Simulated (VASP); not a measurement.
A run of VASP 6.6.1 is set up as follows.

The input INCAR:

```
PREC     = Accurate       # precision mode
ENCUT    = 520            # plane-wave cutoff, eV
EDIFF    = 1E-7           # SCF threshold, eV
ISMEAR   = -1             # smearing method
SIGMA    = 0.08           # smearing width, eV
LREAL    = F              # projectors in reciprocal space
LASPH    = T              # aspherical terms in the spheres
NELM     = 80             # most SCF steps
ALGO     = Normal         # electronic algorithm
ISIF     = 2              # what is computed and relaxed
LWAVE    = F              # write WAVECAR
LCHARG   = F              # write CHGCAR
NBANDS   = 12             # bands
```

File KPOINTS:

```
regular mesh
0
Gamma
  12 12 12
```

POSCAR

```
Li
1.0
    1.5709026077      0.9069610434      7.6881575040
   -1.5709026077      0.9069610434      7.6881575040
    0.0000000000     -1.8139220869      7.6881575040
Li
3
Direct
    0.0000000000      0.0000000000      0.0000000000
    0.2220000000      0.2220000000      0.2220000000
    0.7780000000      0.7780000000      0.7780000000
```

Potentials or basis: VASP PAW LDA potentials, release 64 (Li_sv).

Run with:

```bash
$ cat potpaw_LDA.64/Li_sv/POTCAR > POTCAR
$ mpirun -np 1 vasp_std > vasp.out
```

Task: Predict the band gap on the k mesh.

Result: Zero (an odd number of electrons rules out a gap without spin polarisation).

Task: Estimate the largest force.

Result: 0.008 eV/Å.

Forces on the atoms (eV/Å):
```
Li   0.000  0.000  0.000
Li   0.000  0.000  0.008
Li   0.000  0.000 -0.008
```

The LDA single point behind this (3 atoms in its input) took 14 min of wall time on one MPI rank of Intel Xeon 8259CL. The host was shared with other jobs, which can slow a run.
